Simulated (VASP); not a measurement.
# SiAu3 (Fm-3m) in VASP: further runs

The runs below take SiAu3 through single point, with LDA, revPBE, PBEsol, RPBE.

All numbers are computed with VASP 6.6.1; they aren't measurements. Logs are shortened: lines on timing, memory, paths and dates and some standing lists are left out, and cuts for length are marked.

### Step 1. The cell of the first run

Symmetry: Fm-3m, No. 225, cubic system. Conventional cell: a = 6.571 Å, b = 6.571 Å, c = 6.571 Å, α = 90.00°, β = 90.00°, γ = 90.00°. Within 3.7 Å of Si (site symmetry m-3m) lie 14 Au at 2.85 to 3.29 Å. Au (site symmetry -43m) has 4 Si at 2.85 Å and 10 Au at 2.85 to 3.29 Å within 3.7 Å. Au (site symmetry m-3m) has 8 Au at 2.85 Å and 6 Si at 3.29 Å within 3.7 Å.

### Step 2. Single point, LDA

Input file INCAR:

```
SYSTEM = SiAu3
ALGO = Normal
EDIFF = 1E-6
ENCUT = 500
GGA = CA
GGA_COMPAT = .FALSE.
ISIF = 2
ISMEAR = 1
LASPH = .TRUE.
LCHARG = .FALSE.
LREAL = .FALSE.
LWAVE = .FALSE.
NBANDS = 26
NELM = 120
PREC = Accurate
SIGMA = 0.1
```

Input file KPOINTS:

```
k-points
0
G
  6 6 6
  0 0 0
```

Input file POSCAR:

```
SiAu3
1.0
    0.0000000000      3.2857340000      3.2857340000
    3.2857340000      0.0000000000      3.2857340000
    3.2857340000      3.2857340000      0.0000000000
Si Au
1 3
Direct
    0.0000000000      0.0000000000      0.0000000000
    0.2500000000      0.2500000000      0.2500000000
    0.7500000000      0.7500000000      0.7500000000
    0.5000000000      0.5000000000      0.5000000000
```

Potentials or basis: VASP PAW LDA potentials, release 64 (Si, Au).

Run with:

```bash
$ cat potpaw_LDA.64/Si/POTCAR potpaw_LDA.64/Au/POTCAR > POTCAR
$ mpirun -np 1 vasp_std > vasp.out
```

OUTCAR:

```text
SYSTEM = SiAu3
   EDIFF = 1E-6
   ENCUT = 500
   GGA = CA
   ISIF = 2
   ISMEAR = 1
   LASPH = .TRUE.
   LREAL = .FALSE.
   NELM = 120
   PREC = Accurate

 ion  position               nearest neighbor table
   1  0.000  0.000  0.000-   2 2.85   3 2.85   3 2.85   3 2.85   3 2.85   2 2.85   2 2.85   2 2.85
                             4 3.29   4 3.29   4 3.29   4 3.29   4 3.29   4 3.29
   2  0.250  0.250  0.250-   1 2.85   4 2.85   1 2.85   1 2.85   1 2.85   4 2.85   4 2.85   4 2.85
                             3 3.29   3 3.29   3 3.29   3 3.29   3 3.29   3 3.29
   3  0.750  0.750  0.750-   1 2.85   4 2.85   4 2.85   4 2.85   4 2.85   1 2.85   1 2.85   1 2.85
                             2 3.29   2 3.29   2 3.29   2 3.29   2 3.29   2 3.29
   4  0.500  0.500  0.500-   2 2.85   3 2.85   2 2.85   2 2.85   2 2.85   3 2.85   3 2.85   3 2.85
                             1 3.29   1 3.29   1 3.29   1 3.29   1 3.29   1 3.29

  LATTYP: Found a face centered cubic cell.
 ALAT       =     6.5714680000

  Lattice vectors:

 A1 = (   0.0000000000,   3.2857340000,   3.2857340000)
 A2 = (   3.2857340000,   0.0000000000,   3.2857340000)
 A3 = (   3.2857340000,   3.2857340000,   0.0000000000)

Analysis of symmetry for initial positions (statically):
=====================================================================
 Subroutine PRICEL returns:
 Original cell was already a primitive cell.

 Routine SETGRP: Setting up the symmetry group for a
 face centered cubic supercell.

 Subroutine GETGRP returns: Found 48 space group operations
 (whereof 48 operations were pure point group operations)
 out of a pool of 48 trial point group operations.

The static configuration has the point symmetry O_h .

Analysis of symmetry for dynamics (positions and initial velocities):
=====================================================================
 Subroutine PRICEL returns:
 Original cell was already a primitive cell.

 Routine SETGRP: Setting up the symmetry group for a
 face centered cubic supercell.

 Subroutine GETGRP returns: Found 48 space group operations
 (whereof 48 operations were pure point group operations)
 out of a pool of 48 trial point group operations.

The dynamic configuration has the point symmetry O_h .

 Subroutine INISYM returns: Found 48 space group operations
 (whereof 48 operations are pure point group operations),
 and found     1 'primitive' translations

----------------------------------------------------------------------------------------

                                     Primitive cell

  volume of cell :      70.9459

  direct lattice vectors                    reciprocal lattice vectors
     0.000000000  3.285734000  3.285734000    -0.152173000  0.152173000  0.152173000
     3.285734000  0.000000000  3.285734000     0.152173000 -0.152173000  0.152173000
     3.285734000  3.285734000  0.000000000     0.152173000  0.152173000 -0.152173000

  length of vectors
     4.646729585  4.646729585  4.646729585     0.263571368  0.263571368  0.263571368

  position of ions in fractional coordinates (direct lattice)
     0.000000000  0.000000000  0.000000000
     0.250000000  0.250000000  0.250000000
     0.750000000  0.750000000  0.750000000
     0.500000000  0.500000000  0.500000000

  ion indices of the primitive-cell ions
   primitive index   ion index
                 1           1
                 2           2
                 3           3
                 4           4

----------------------------------------------------------------------------------------

 KPOINTS: k-points

Automatic generation of k-mesh.
 Grid dimensions read from file:
 generate k-points for:    6    6    6

 Generating k-lattice:

  Cartesian coordinates                     Fractional coordinates (reciprocal lattice)
    -0.025362167  0.025362167  0.025362167     0.166666667  0.000000000  0.000000000
     0.025362167 -0.025362167  0.025362167     0.000000000  0.166666667  0.000000000
     0.025362167  0.025362167 -0.025362167     0.000000000  0.000000000  0.166666667

  Length of vectors
     0.043928561  0.043928561  0.043928561

  Shift w.r.t. Gamma in fractional coordinates (k-lattice)
     0.000000000  0.000000000  0.000000000

 Subroutine IBZKPT returns following result:
 ===========================================

 Found     16 irreducible k-points:

 Following reciprocal coordinates:
            Coordinates               Weight
  0.000000  0.000000  0.000000      1.000000
  0.166667  0.000000  0.000000      8.000000
  0.333333  0.000000  0.000000      8.000000
  0.500000  0.000000  0.000000      4.000000
  0.166667  0.166667  0.000000      6.000000
  0.333333  0.166667  0.000000     24.000000
[... 8 lines left out ...]
 -0.333333  0.333333  0.166667     24.000000
 -0.333333  0.500000  0.166667     12.000000
   k-points           NKPTS =     16   k-points in BZ     NKDIM =     16   number of bands    NBANDS=     26
   number of dos      NEDOS =    301   number of ions     NIONS =      4
   total plane-waves  NPLWV =  46656
   dimension x,y,z NGX =    36 NGY =   36 NGZ =   36
   dimension x,y,z NGXF=    72 NGYF=   72 NGZF=   72
   ions per type =               1   3
   NGX,Y,Z   is equivalent  to a cutoff of  12.88, 12.88, 12.88 a.u.
   NGXF,Y,Z  is equivalent  to a cutoff of  25.76, 25.76, 25.76 a.u.
 SYSTEM =  SiAu3
   PREC   = accura    normal or accurate (medium, high low for compatibility)
   ISTART =      0    job   : 0-new  1-cont  2-samecut
   ICHARG =      2    charge: 1-file 2-atom 10-const
   ISPIN  =      1    spin polarized calculation?
   LNONCOLLINEAR =      F non collinear calculations
   LSORBIT =      F    spin-orbit coupling
   LASPH  =      T    aspherical Exc in radial PAW
   ENCUT  =  500.0 eV  36.75 Ry    6.06 a.u.   8.47  8.47  8.47*2*pi/ulx,y,z
   NELM   =    120;   NELMIN=  2; NELMDL= -5     # of ELM steps
   EDIFF  = 0.1E-05   stopping-criterion for ELM
   LREAL  =      F    real-space projection
   EDIFFG = 0.1E-04   stopping-criterion for IOM
   NSW    =      0    number of steps for IOM
   IBRION =     -1    ionic relax: 0-MD 1-quasi-New 2-CG
   NFREE  =      0    steps in history (QN), initial steepest desc. (CG)
   ISIF   =      2    stress and relaxation
   ISYM   =      2    0-nonsym 1-usesym 2-fastsym
   POTIM  = 0.5000    time-step for ionic-motion
   TEBEG  =    0.0;   TEEND  =   0.0 temperature during run
   PSTRESS=    0.0 pullay stress
   NELECT =      37.0000    total number of electrons
   NUPDOWN=      -1.0000    fix difference up-down
   EMIN   =  10.00;   EMAX   =-10.00  energy-range for DOS
   EFERMI =   0.00;   METHOD = LEGACY
   ISMEAR =     1;   SIGMA  =   0.10  broadening in eV -4-tet -1-fermi 0-gaus
   EFERMI_NEDOS =   21; number of points for ismear=-14 and -15
   IALGO  =     38    algorithm
   IMIX   =      4    mixing-type and parameters
     AMIX     =   0.40;   BMIX     =  1.00
     AMIX_MAG =   1.60;   BMIX_MAG =  1.00
  volume/ion in A,a.u.               =      17.74       119.69
  Fermi-wavevector in a.u.,A,eV,Ry     =   1.317750  2.490186 23.626039  1.736465
  Thomas-Fermi vector in A             =   2.447769
   LORBIT       =      0    0 simple, 1 ext, 2 COOP (PROOUT), +10 PAW based schemes
   GGA     = CA    functional components
   LHFCALC =     F    Hartree Fock is set to
   AEXX    =    0.0000 exact exchange contribution
   IVDW    =     0    specifies the selected vdW correction
   LEPSILON=     F    determine dielectric tensor
   LRPA    =     F    only Hartree local field effects (RPA)
 non-spin polarized calculation
 Methfessel and Paxton  Order N= 1 SIGMA  =   0.10
  energy-cutoff  :      500.00
  volume of cell :       70.95
 maximum number of plane-waves:      1820
 NGX is ok and might be reduce to    36

 number of electron      36.9999999 magnetization

 Free energy of the ion-electron system (eV)
  ---------------------------------------------------
  ext. energy  EPLUGINS =         0.00000000
  ---------------------------------------------------
  free energy    TOTEN  =       -18.56801994 eV

  energy without entropy =      -18.56492028  energy(sigma->0) =      -18.56698672

 E-fermi :   9.0554     XC(G=0): -12.1844

 val. band max:        9.0115414111   @ k =   0.3333   0.3333   0.0000
 cond. band min:       9.0554347310   @ k =   0.5000   0.1667   0.0000
 fundamental gap:      0.0438933199
 Fermi energy:         9.0554167832

 k-point     1 :       0.0000    0.0000    0.0000
  band No.  band energies     occupation
      1      -2.2168      2.00000
      2       2.4279      2.00000
      3       2.4279      2.00000
      4       2.6441      2.00000
      5       2.6441      2.00000
      6       2.6441      2.00000
[... 18 lines left out ...]
     25      14.9924      0.00000
     26      14.9924      0.00000

 k-point     2 :       0.1667    0.0000    0.0000
  band No.  band energies     occupation
      1      -1.9027      2.00000
      2       2.3107      2.00000
      3       2.3970      2.00000
      4       2.3970      2.00000
      5       2.8674      2.00000
      6       2.8674      2.00000
[... 18 lines left out ...]
     25      15.2805      0.00000
     26      15.2805      0.00000

 k-point     3 :       0.3333    0.0000    0.0000
  band No.  band energies     occupation
      1      -1.0570      2.00000
      2       1.7556      2.00000
      3       2.5252      2.00000
      4       2.5252      2.00000
      5       3.0234      2.00000
      6       3.0516      2.00000
[... 340 lines left out ...]
 k-point    15 :      -0.3333    0.3333    0.1667
  band No.  band energies     occupation
      1      -0.0922      2.00000
      2       1.6098      2.00000
      3       2.1033      2.00000
      4       2.5345      2.00000
      5       3.0786      2.00000
      6       3.1736      2.00000
[... 18 lines left out ...]
     25      16.2157      0.00000
     26      17.7573      0.00000

 k-point    16 :      -0.3333    0.5000    0.1667
  band No.  band energies     occupation
      1      -0.0237      2.00000
      2       1.7314      2.00000
      3       1.9888      2.00000
      4       2.3830      2.00000
      5       3.1307      2.00000
      6       3.2744      2.00000
[... 18 lines left out ...]
     25      16.9451      0.00000
     26      17.6642      0.00000

------------------------ aborting loop because EDIFF is reached ----------------------------------------

  FORCE on cell =-STRESS in cart. coord.  units (eV):
  Direction    XX          YY          ZZ          XY          YZ          ZX
  --------------------------------------------------------------------------------------
  -------------------------------------------------------------------------------------
  Total       -4.4655909     -4.4655909     -4.4655909     -0.0000000      0.0000000     -0.0000000
  in kB     -100.8468441   -100.8468441   -100.8468441     -0.0000000      0.0000000     -0.0000000
  external PRESSURE =    -100.8468441 kB  Pullay stress =       0.0000000 kB

 VOLUME and BASIS-vectors are now :
 -----------------------------------------------------------------------------
  energy-cutoff  :      500.00
  volume of cell :       70.95
      direct lattice vectors                 reciprocal lattice vectors
     0.000000000  3.285734000  3.285734000    -0.152173000  0.152173000  0.152173000
     3.285734000  0.000000000  3.285734000     0.152173000 -0.152173000  0.152173000
     3.285734000  3.285734000  0.000000000     0.152173000  0.152173000 -0.152173000

 POSITION                                       TOTAL-FORCE (eV/Angst)
 -----------------------------------------------------------------------------------
      0.00000      0.00000      0.00000        -0.000000      0.000000     -0.000000
      1.64287      1.64287      1.64287        -0.000000     -0.000000     -0.000000
      4.92860      4.92860      4.92860         0.000000      0.000000      0.000000
      3.28573      3.28573      3.28573        -0.000000      0.000000     -0.000000
 -----------------------------------------------------------------------------------
    total drift:                                0.000000      0.000000      0.000000

  FREE ENERGIE OF THE ION-ELECTRON SYSTEM (eV)
  ---------------------------------------------------
  free  energy   TOTEN  =       -18.5680199382 eV

  energy  without entropy=      -18.5649202764  energy(sigma->0) =      -18.56698672
```

Run time: 20 s. Hardware: 1 thread of Intel Xeon 8481C, shared host; peak memory 0.18 GiB.

What came out:

* Free energy: -18.5680 eV
* Pressure: -10.1 GPa
* Band gap on the k mesh: zero (an odd number of electrons rules out a gap without spin polarisation)

Caveat: the cell stands under tension; spin-orbit coupling is left out, which moves the levels of the heavy elements.

(Part 1 of 2 ends here.)

The gap in the log of VASP goes by the Fermi energy; the results here count the filled bands.